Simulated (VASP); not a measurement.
A run of VASP 6.6.1 is set up as follows.

File INCAR:

```
ALGO     = Normal         # electronic algorithm
EDIFF    = 1E-6           # SCF threshold, eV
ENCUT    = 400            # plane-wave cutoff, eV
GGA      = PE             # functional
GGA_COMPAT= False        
ISIF     = 2              # what is computed and relaxed
ISMEAR   = 0              # smearing method
LASPH    = True           # aspherical terms in the spheres
LCHARG   = False          # write CHGCAR
LREAL    = False          # projectors in reciprocal space
LWAVE    = False          # write WAVECAR
NBANDS   = 13             # bands
NELM     = 120            # most SCF steps
PREC     = Accurate       # precision mode
SIGMA    = 0.1            # smearing width, eV
```

KPOINTS

```
k-points
0
Gamma
  9 9 9
```

The input POSCAR:

```
Sn
1.0
    3.6231980381      2.0918543627      2.9658171285
   -3.6231980381      2.0918543627      2.9658171285
    0.0000000000     -4.1837087253      2.9658171285
Sn
1
Direct
    0.9990200000      0.9990200000      0.9990200000
```

Potentials or basis: VASP PAW PBE potentials, release 64 (Sn_d).

Run with:

```sh
$ cat potpaw_PBE.64/Sn_d/POTCAR > POTCAR
$ mpirun -np 1 vasp_std > vasp.out
```

Q: What does it give for the pressure?

A: -1.8 GPa.

Q: Predict the band gap on the k mesh.

A: Zero (band 7 reaches -0.68 eV, above the bottom of band 8 at -1.77 eV).

Caveat: spin-orbit coupling is left out, which moves the levels of the heavy elements.

Run time: the PBE single point behind this took 29 s on one MPI rank of Intel Xeon Platinum 8488C (Sapphire Rapids). The host was shared, so the time is rough.
